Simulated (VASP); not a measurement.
Crystal: MnO2.

```
Mn O
1.0
     2.87681    0.00000    0.00000
    -1.43840    2.49139    0.00000
     0.00000    0.00000    5.44645
Mn O
1 2
Direct
  0.00000 0.00000 0.00000
  0.33333 0.66667 0.17537
  0.66667 0.33333 0.82463
```

Base run:

| Property | Result |
| --- | --- |
| Program | VASP 6.6.1 |
| Functional | PBE |
| Potentials or basis | VASP PAW PBE potentials, release 64 (Mn_pv, O) |
| Cutoff | 520 eV |
| k mesh | 14 × 14 × 6 |
| Occupations | gaussian, width 0.05 eV |
| Spin | no spin polarisation |

Its results: pressure -7.2 GPa; largest force 0.295 eV/Å.

Problem. The run is repeated on the same cell with these changes: potentials or basis from VASP PAW PBE potentials, release 64 (Mn_pv, O) to VASP PAW PBE potentials, release 64 (Mn_sv, O); cutoff from 520 eV to 600 eV; valence electrons from 25 to 27. What comes out?

Solution. Pressure -8.9 GPa; largest force 0.380 eV/Å.

Caveats: an odd number of electrons without spin polarisation forces a metal; a magnetic or distorted state may lie lower; the run has no spin polarisation.

Run times: of two timed runs behind this (PBE single point; inputs of 3 atoms), the shorter took 38 s of wall time and the longer 87 s, on one MPI rank of Intel Xeon 6975P-C (Granite Rapids) or Intel Xeon Platinum 8259CL (Skylake/Cascade Lake). Launch command: `mpirun -np 1 vasp_std > vasp.out`. The hosts were shared with other jobs.
